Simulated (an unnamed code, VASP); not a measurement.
## RuAuCl4 in VASP and in the unnamed code

```xyz
6
Lattice="5.6032 0.0000 0.0000 0.0000 5.6032 0.0000 0.0000 0.0000 5.6032" Properties=species:S:1:pos:R:3 pbc="T T T"
Ru    2.8016    2.8016    2.8016
Au    0.0000    0.0000    0.0000
Cl    1.4672    1.4672    1.4672
Cl    4.1360    4.1360    1.4672
Cl    4.1360    1.4672    4.1360
Cl    1.4672    4.1360    4.1360
```

Alike in both runs: functional PBE; k mesh 2 × 2 × 2; occupations gaussian, width 0.15 eV; collinear spin.

The unnamed code relaxed the structure, and its values are those at the end. VASP's run is a single point on that final structure, the one shown.

|  | VASP | unnamed code |
| --- | --- | --- |
| version | VASP 6.6.1 | unnamed code |
| potentials or method | VASP PAW PBE potentials, release 64 (Ru_pv, Au, Cl) | scalar-relativistic, plane waves, PAW |
| plane-wave cutoff (eV) | 520 | 420 |
| valence electrons in the cell | 53 | 63 |

The unnamed code gave:

```
gap on the k mesh at the Fermi level (eV)                     : none
pressure (GPa)                                                : 0.0
rms of the force components (eV/Å)                            : 0.008
net moment per atom (μB)                                      : 0.59
size of the moment on the site where the two differ most (μB) : 2.15
```

Question: What did VASP give for the same quantities?

Answer: gap on the k mesh at the Fermi level (eV): none; pressure (GPa): -1.8; rms of the force components (eV/Å): 0.349; net moment per atom (μB): 0.02; size of the moment on the site where the two differ most (μB): 0.10.

The net moments are unlike, so the other rows may belong to different states. Site moments also hang on the region over which each program counts them. A gap of «none» marks a metal or a gap that the smearing closes. VASP's potentials hold 53 valence electrons a cell and the unnamed code's 63, so a difference there can come from the potentials and not from the codes.

The k mesh is coarse, so the values compare programs but aren't converged. Spin-orbit coupling is off throughout.

Run times:

- unnamed code: 64 s of wall time on 1 thread of an Intel Xeon at 2.5 GHz (Skylake/Cascade Lake), started by `dft run input.yaml --threads 1 --pin off --max-ram 2560MiB --backend cpu --events-out ev --progress --plain --runs-dir out`.

Each time is that of a single run on a host shared with other jobs, which can slow it. The unnamed code's time covers its whole relaxation, of 8 steps. The unnamed code was a development build.
